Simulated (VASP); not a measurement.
Input of a VASP 6.6.1 run:

Contents of INCAR:

```
SYSTEM = Al16SbN15
PREC = Accurate ; ENCUT = 520
EDIFF = 1E-6 ; ISMEAR = -1
SIGMA = 0.01 ; LREAL = Auto
LASPH = .True. ; NELM = 200
ALGO = Normal ; ISIF = 2
LWAVE = .False. ; LCHARG = .False.
ISPIN = 2 ; MAGMOM = 0 0 0 0 0 0.01 0 0 0 0.01 0 0 0 0.02 0 0 0 0 0 0 0.15 0 0 0 0.15 0 0 0 0.05 0 0 0.18
LORBIT = 11 ; NUPDOWN = 1.0
GGA = PE ; NBANDS = 90
NELECT = 127.0 ; GGA_COMPAT = .False.
```

KPOINTS

```
regular mesh
0
Gamma
  1 1 1
  0 0 0
```

File POSCAR:

```
Al16SbN15
1.0
    6.2595139128      0.0000000578      0.0000000000
   -3.1297570064      5.4208980350      0.0000000000
    0.0000000000      0.0000000000     10.0348065929
Al N Sb
16 15 1
Direct
    0.3365827437      0.1628864931      0.2498712634
    0.1641553184      0.3347733929      0.5005860256
    0.3278808729      0.1715851951      0.7570512883
    0.1666345821      0.3318719741      1.0096027207
    0.3357124106      0.6693505151      0.2513695207
    0.2050959747      0.8629922727      0.5204525162
    0.3273448814      0.6566147235      0.7574045805
    0.1869887886      0.8419100247      0.9902696251
    0.8300798442      0.1637862676      0.2512797634
    0.6368456526      0.2944294106      0.5202211158
    0.8422740411      0.1713950326      0.7575002886
    0.6568863610      0.3120321804      0.9904180145
    0.8412729723      0.6583447207      0.1669820593
    0.6416323663      0.8570782889      0.5269003465
    0.8325348617      0.6669507672      0.7556053859
    0.6599076476      0.8382708551      0.9937877851
    0.3299406420      0.1697996735      0.4416759013
    0.1685221812      0.3309507122      0.1980390464
    0.3277105705      0.1712522216      0.9401412687
    0.1666065057      0.3319090800      0.6897715310
    0.3290853775      0.6744824038      0.4457960851
    0.1891271726      0.8391247028      0.1744690202
    0.3294076658      0.6567325553      0.9409125892
    0.1721741207      0.8350907889      0.7048712827
    0.8244869897      0.1694147362      0.4455879298
    0.6603610911      0.3106495668      0.1746202596
    0.8412426342      0.1687292837      0.9411103523
    0.6647228625      0.3273739490      0.7048077787
    0.6663713741      0.8333259606      0.1828918209
    0.8333173705      0.6655048605      0.9521006903
    0.6639649740      0.8348443208      0.7080546868
    0.8276374481      0.6723654894      0.4052833304
```

Potentials or basis: VASP PAW PBE potentials, release 64 (Al, N, Sb).

Run with:

```console
$ cat potpaw_PBE.64/Al/POTCAR potpaw_PBE.64/N/POTCAR potpaw_PBE.64/Sb/POTCAR > POTCAR
$ mpirun -np 1 vasp_gam > vasp.out
```

What does it give for the largest force?

1.547 eV/Å.

Forces on the atoms (eV/Å):
```
Al   0.241 -0.140 -0.790
Al  -0.081  0.050 -0.194
Al   0.256 -0.137 -0.263
Al  -0.126  0.057 -0.786
Al   0.373  0.178 -0.951
Al  -0.093  0.291 -0.198
Al   0.026  0.008 -0.235
Al  -0.086  0.062 -0.262
Al   0.030 -0.412 -0.951
Al  -0.301 -0.068 -0.172
Al  -0.010 -0.025 -0.220
Al  -0.084  0.039 -0.262
Al  -0.243  0.142  0.205
Al  -0.683  0.391 -0.193
Al   0.271 -0.169 -0.315
Al  -0.240  0.152 -0.019
N    0.630 -0.354  1.368
N   -0.310  0.173  1.169
N    0.125 -0.072  0.214
N   -0.165  0.116 -0.124
N    0.357 -0.046  0.805
N   -0.180 -0.002  0.196
N    0.217 -0.074  0.184
N   -0.180  0.139  0.548
N    0.204 -0.275  0.808
N   -0.089  0.148  0.196
N    0.202 -0.125  0.168
N   -0.241  0.079  0.529
N   -0.336  0.166 -0.222
N    0.263 -0.140  0.842
N   -0.093  0.047  0.395
Sb   0.344 -0.197 -1.470
```

Caveat: the k points lie up to 1.16 Å⁻¹ apart, too coarse for converged energies, forces and pressures; the cell carries a net charge on a neutralising background, which shifts energy and pressure; the total moment is fixed, so each spin has its own Fermi level and the state may be an excited one.

Cost: the PBE single point behind this (32 atoms in its input) needed 5 min (wall time) on one MPI rank of Intel Xeon 8481C. The host was shared with other jobs, which can slow a run.
